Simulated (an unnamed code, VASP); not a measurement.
**Two plane-wave programs on TaN**

File INCAR:

```
SYSTEM = TaN
  ALGO = Normal
  EDIFF = 1E-6
  ENCUT = 600
  GGA = CA
  GGA_COMPAT = .False.
  ISIF = 2
  ISMEAR = 0
  LASPH = .True.
  LCHARG = .True.
  LELF = .True.
  LREAL = .False.
  LVHAR = .True.
  LWAVE = .False.
  NBANDS = 16
  NELM = 120
  PREC = Accurate
  SIGMA = 0.15
```

The input KPOINTS:

```
k-points
0
Gamma
  18 18 18
  0 0 0
```

Contents of POSCAR:

```
TaN
1.0
    0.0000000000      2.2101387059      2.2101387059
    2.2101387059      0.0000000000      2.2101387059
    2.2101387059      2.2101387059      0.0000000000
Ta N
1 1
Direct
    0.4967417379      0.5032582621      0.5032582621
    0.0420914985     -0.0420914985     -0.0420914985
```

Input for the unnamed code:

```yaml
crystal:
  lattice:
    - [0.0, 2.2101387059, 2.2101387059]
    - [2.2101387059, 0.0, 2.2101387059]
    - [2.2101387059, 2.2101387059, 0.0]
  atoms:
    - { symbol: Ta, position: [0.4967417379, 0.5032582621, 0.5032582621] }
    - { symbol: "N", position: [0.0420914985, -0.0420914985, -0.0420914985] }
basis:
  ecutwfc: 520.0
kpoints:
  mp_grid: { grid: [18, 18, 18] }
hamiltonian:
  xc: lda
  pseudopotentials: { kind: paw, paw: { folder: soft_1 } }
scf:
  occupations: { method: gaussian, width: 0.15 }
output:
  forces: true
  stress: true
  eigenvalues: true
  write_density: true
  write_potential: true
  elf: true
  volumetric_format: npy
```

Change from the starting cell: mode 4 frozen in at -0.183 Å, equal normal strain along x, y and z +0.0167.

Alike in both runs: task single point; functional LDA; k mesh 18 × 18 × 18; occupations gaussian, width 0.15 eV; no spin polarisation.

```csv
,VASP,unnamed code
version,VASP 6.6.1,unnamed code
potentials or method,"VASP PAW LDA potentials, release 64 (Ta_sv_GW, N), cutoff 600 eV","scalar-relativistic, plane waves, PAW"
valence electrons in the cell,18,18
```

```tsv
	VASP	unnamed code	unnamed code less VASP
gap on the k mesh at the Fermi level (eV)	none	none	-
pressure (GPa)	-9.1	-10.3	-1.17
traceless stress, the component that is largest in VASP (GPa)	12.29	12.14	-0.154
rms of the force components (eV/Å)	1.029	1.010	-0.0189
```

LDA's correlation is that of Perdew and Zunger in VASP and of Perdew and Wang (1992) in the unnamed code. Atom by atom the forces differ by 0.019 eV/Å (rms over components). A gap of «none» marks a metal or a gap that the smearing closes.

Spin-orbit coupling is off throughout.

How long it took:

- unnamed code: 19 s of wall time on 1 thread of an AMD EPYC 7R43 (Zen 3), started by `dft run input.yaml --threads 1 --pin off --max-ram 2048MiB --backend cpu --events-out ev --progress --plain --runs-dir out`.

Each time is that of a single run on a host shared with other jobs, which can slow it. A time includes anything else that the run computed. The unnamed code was a development build. These times show the scale of the cost.
